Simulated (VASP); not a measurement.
# NaHF2 (R-3m) in VASP: further runs, part 2 of 2

VASP 6.6.1. Earlier steps stand in the parts before.

## Step 3: Single point, PBEsol

This run uses another cell than the first one, of 10.21 Å³/atom.

Input file INCAR:

```
PREC = Accurate
ENCUT = 520
EDIFF = 1E-6
ISMEAR = 0
SIGMA = 0.01
LREAL = False
LASPH = True
NELM = 80
ALGO = Normal
ISIF = 2
LWAVE = False
LCHARG = True
GGA = PS
LELF = True
LVHAR = True
NBANDS = 19
```

Input file KPOINTS:

```
regular mesh
0
Gamma
  8 8 8
```

Input file POSCAR:

```
NaHF2
1.0
    1.6052587543      0.9267965739      4.5746513752
   -1.6052587543      0.9267965739      4.5746513752
    0.0000000000     -1.8535931478      4.5746513752
Na H F
1 1 2
Direct
    0.0000000000      0.0000000000      0.0000000000
    0.5000000000      0.5000000000      0.5000000000
    0.4178175815      0.4178175815      0.4178175815
    0.5821824185      0.5821824185      0.5821824185
```

Potentials or basis: VASP PAW PBE potentials, release 64 (Na_pv, H, F).

The run is started by

```console
$ cat potpaw_PBE.64/Na_pv/POTCAR potpaw_PBE.64/H/POTCAR potpaw_PBE.64/F/POTCAR > POTCAR
$ mpirun -np 1 vasp_std > vasp.out
```

OUTCAR:

```text
PREC = Accurate
   ENCUT = 520
   EDIFF = 1E-6
   ISMEAR = 0
   LREAL = False
   LASPH = True
   NELM = 80
   ISIF = 2
   GGA = PS

 ion  position               nearest neighbor table
   1  0.000  0.000  0.000-   4 2.19   3 2.19   4 2.19   4 2.19   3 2.19   3 2.19
   2  0.500  0.500  0.500-   3 1.13   4 1.13
   3  0.418  0.418  0.418-   2 1.13   1 2.19   1 2.19   1 2.19
   4  0.582  0.582  0.582-   2 1.13   1 2.19   1 2.19   1 2.19

  LATTYP: Found a trigonal (rhomboedric) cell.
 ALAT       =     4.9359135692
 COS(alpha) =     0.7884636546

  Lattice vectors:

 A1 = (   1.6052587543,   0.9267965739,   4.5746513752)
 A2 = (  -1.6052587543,   0.9267965739,   4.5746513752)
 A3 = (   0.0000000000,  -1.8535931478,   4.5746513752)

Analysis of symmetry for initial positions (statically):
=====================================================================
 Subroutine PRICEL returns:
 Original cell was already a primitive cell.

 Routine SETGRP: Setting up the symmetry group for a
 trigonal (rhombohedral) supercell.

 Subroutine GETGRP returns: Found 12 space group operations
 (whereof 12 operations were pure point group operations)
 out of a pool of 12 trial point group operations.

The static configuration has the point symmetry D_3d.

Analysis of symmetry for dynamics (positions and initial velocities):
=====================================================================
 Subroutine PRICEL returns:
 Original cell was already a primitive cell.

 Routine SETGRP: Setting up the symmetry group for a
 trigonal (rhombohedral) supercell.

 Subroutine GETGRP returns: Found 12 space group operations
 (whereof 12 operations were pure point group operations)
 out of a pool of 12 trial point group operations.

The dynamic configuration has the point symmetry D_3d.

 Subroutine INISYM returns: Found 12 space group operations
[... 118 lines left out ...]
   IALGO  =     38    algorithm
   IMIX   =      4    mixing-type and parameters
     AMIX     =   0.40;   BMIX     =  1.00
     AMIX_MAG =   1.60;   BMIX_MAG =  1.00
  volume/ion in A,a.u.               =      10.21        68.89
  Fermi-wavevector in a.u.,A,eV,Ry     =   1.332098  2.517300 24.143332  1.774485
  Thomas-Fermi vector in A             =   2.461059
   LORBIT       =      0    0 simple, 1 ext, 2 COOP (PROOUT), +10 PAW based schemes
   GGA     = PS    functional components
   LHFCALC =     F    Hartree Fock is set to
   AEXX    =    0.0000 exact exchange contribution
   IVDW    =     0    specifies the selected vdW correction
   LEPSILON=     F    determine dielectric tensor
   LRPA    =     F    only Hartree local field effects (RPA)
 non-spin polarized calculation
 Gauss-broadening in eV      SIGMA  =   0.01
  energy-cutoff  :      520.00
  volume of cell :       40.84
 maximum number of plane-waves:      1114
 NGX is ok and might be reduce to    40

 number of electron      22.0000004 magnetization

 Free energy of the ion-electron system (eV)
  ---------------------------------------------------
  ext. energy  EPLUGINS =         0.00000000
  ---------------------------------------------------
  free energy    TOTEN  =       -17.55860217 eV

  energy without entropy =      -17.55860217  energy(sigma->0) =      -17.55860217

 E-fermi :  -3.1610     XC(G=0):  -8.9795

 val. band max:       -3.2442611848   @ k =   0.5000   0.5000   0.5000
 cond. band min:       4.1664591516   @ k =   0.0000   0.0000   0.0000
 fundamental gap:      7.4107203363
 Fermi energy:        -3.1610186145

 k-point     1 :       0.0000    0.0000    0.0000
  band No.  band energies     occupation
      1     -23.9510      2.00000
      2     -22.8439      2.00000
      3     -21.1399      2.00000
      4     -21.1399      2.00000
      5     -20.8240      2.00000
      6      -8.6043      2.00000
[... 505 lines left out ...]
      6      -8.1994      2.00000
[... 11 lines left out ...]
     18      17.8634      0.00000
     19      18.3011      0.00000

 [... further k-points ...]

------------------------ aborting loop because EDIFF is reached ----------------------------------------

  FORCE on cell =-STRESS in cart. coord.  units (eV):
  Direction    XX          YY          ZZ          XY          YZ          ZX
  --------------------------------------------------------------------------------------
  -------------------------------------------------------------------------------------
  Total        1.7453691      1.7453691      1.9324528      0.0000000      0.0000000      0.0000000
  in kB       68.4792732     68.4792732     75.8194706      0.0000000      0.0000000      0.0000000
  external PRESSURE =      70.9260057 kB  Pullay stress =       0.0000000 kB

 VOLUME and BASIS-vectors are now :
 -----------------------------------------------------------------------------
  energy-cutoff  :      520.00
  volume of cell :       40.84
      direct lattice vectors                 reciprocal lattice vectors
     1.605258754  0.926796574  4.574651375     0.311476264  0.179830905  0.072865297
    -1.605258754  0.926796574  4.574651375    -0.311476264  0.179830905  0.072865297
     0.000000000 -1.853593148  4.574651375     0.000000000 -0.359661810  0.072865297

 POSITION                                       TOTAL-FORCE (eV/Angst)
 -----------------------------------------------------------------------------------
      0.00000      0.00000      0.00000         0.000000      0.000000     -0.000000
      0.00000      0.00000      6.86198         0.000000      0.000000      0.000000
      0.00000      0.00000      5.73411         0.000000      0.000000     -0.044665
      0.00000      0.00000      7.98984         0.000000     -0.000000      0.044665
 -----------------------------------------------------------------------------------
    total drift:                                0.000000      0.000000      0.000000

  FREE ENERGIE OF THE ION-ELECTRON SYSTEM (eV)
  ---------------------------------------------------
  free  energy   TOTEN  =       -17.5586021661 eV

  energy  without entropy=      -17.5586021661  energy(sigma->0) =      -17.55860217
```

OSZICAR:

```text
N       E                     dE             d eps       ncg     rms          rms(c)
DAV:   1     0.199466237649E+03    0.19947E+03   -0.12289E+04  2507   0.133E+03
DAV:   2    -0.432297799150E+01   -0.20379E+03   -0.19388E+03  2612   0.379E+02
DAV:   3    -0.185221657271E+02   -0.14199E+02   -0.14138E+02  3138   0.971E+01
DAV:   4    -0.186941621465E+02   -0.17200E+00   -0.17192E+00  2900   0.111E+01
DAV:   5    -0.186960460047E+02   -0.18839E-02   -0.18838E-02  2911   0.116E+00    0.645E+00
DAV:   6    -0.175652465943E+02    0.11308E+01   -0.29251E+00  2776   0.152E+01    0.217E+00
DAV:   7    -0.175506475795E+02    0.14599E-01   -0.76968E-02  2667   0.226E+00    0.136E+00
DAV:   8    -0.175567695253E+02   -0.61219E-02   -0.33004E-02  2739   0.195E+00    0.166E-01
DAV:   9    -0.175579072492E+02   -0.11377E-02   -0.36397E-03  2693   0.521E-01    0.826E-02
DAV:  10    -0.175585620804E+02   -0.65483E-03   -0.51460E-04  2534   0.211E-01    0.169E-02
DAV:  11    -0.175585927190E+02   -0.30639E-04   -0.68486E-05  2839   0.737E-02    0.121E-02
DAV:  12    -0.175586025171E+02   -0.97981E-05   -0.20234E-05  2547   0.362E-02    0.613E-03
DAV:  13    -0.175586021661E+02    0.35100E-06   -0.19016E-06  2655   0.143E-02
   1 F= -.17558602E+02 E0= -.17558602E+02  d E =-.177626E-34
```

Run time: 73 s. Hardware: 1 thread of Intel Xeon Platinum 8488C (Sapphire Rapids), shared host; peak memory 0.24 GiB.

Results:

```
Free energy            : -17.5586 eV
Pressure               : 7.1 GPa
Largest force          : 0.045 eV/Å
Band gap on the k mesh : 7.41 eV (least direct gap 7.67 eV)
```

Forces on the atoms (eV/Å):
```
Na   0.000  0.000  0.000
H    0.000  0.000  0.000
F    0.000  0.000 -0.045
F    0.000  0.000  0.045
```

Stress tensor (GPa, compression positive):
```
6.85 0.00 0.00
0.00 6.85 0.00
0.00 0.00 7.58
```

Caveat: the cell stands under pressure; the PAW data sets were made with another functional, which shifts forces and pressure a little. A k mesh can miss the band edges.

## Step 4: Single point, PBEsol

Input file INCAR:

```
  PREC = Accurate
  ENCUT = 520
  EDIFF = 1E-6
  ISMEAR = 0
  SIGMA = 0.01
  LREAL = False
  LASPH = True
  NELM = 60
  ALGO = Normal
  ISIF = 2
  LWAVE = False
  LCHARG = False
  GGA = PS
  NBANDS = 19
```

KPOINTS is that of step 3.

Input file POSCAR:

```
NaHF2
1.0
    1.6925377373      0.9771871183      4.5654947071
   -1.6925377373      0.9771871183      4.5654947071
    0.0000000000     -1.9543742365      4.5654947071
Na H F
1 1 2
Direct
    0.0000000000      0.0000000000      0.0000000000
    0.5000000000      0.5000000000      0.5000000000
    0.4169532536      0.4169532536      0.4169532536
    0.5830467464      0.5830467464      0.5830467464
```

The run is started by

```console
$ cat potpaw_PBE.64/Na_pv/POTCAR potpaw_PBE.64/H/POTCAR potpaw_PBE.64/F/POTCAR > POTCAR
$ mpirun -np 1 vasp_std > vasp.out
```

Run time: 2.9 min. Hardware: 1 thread of Intel Xeon 8481C, shared host; peak memory 0.25 GiB.

Results (log left out):

```
Free energy            : -17.6845 eV
Pressure               : 2.0 GPa
Largest force          : 0.058 eV/Å
Band gap on the k mesh : 7.06 eV (least direct gap 7.26 eV)
```

Forces on the atoms (eV/Å):
```
Na   0.000  0.000  0.000
H    0.000  0.000  0.000
F    0.000  0.000 -0.058
F    0.000  0.000  0.058
```

Stress tensor (GPa, compression positive):
```
1.78 0.00 0.00
0.00 1.78 0.00
0.00 0.00 2.46
```

Levels at points of the mesh, in eV from the valence-band top:
| k point | band 9 | band 10 | band 11 | band 12 | band 13 | band 14 |
| --- | --- | --- | --- | --- | --- | --- |
| (0.00, 0.00, 0.00) | -0.25 | -0.25 | -0.19 | 7.06 | 13.41 | 14.66 |
| (0.50, 0.00, 0.00) | -0.59 | -0.40 | -0.34 | 11.31 | 12.11 | 15.53 |
| (0.50, 0.50, 0.00) | -0.86 | -0.59 | -0.14 | 12.24 | 12.45 | 13.91 |
| (0.50, 0.50, 0.50) | -0.73 | 0.00 | 0.00 | 8.80 | 10.09 | 16.36 |

Caveat: the PAW data sets were made with another functional, which shifts forces and pressure a little.
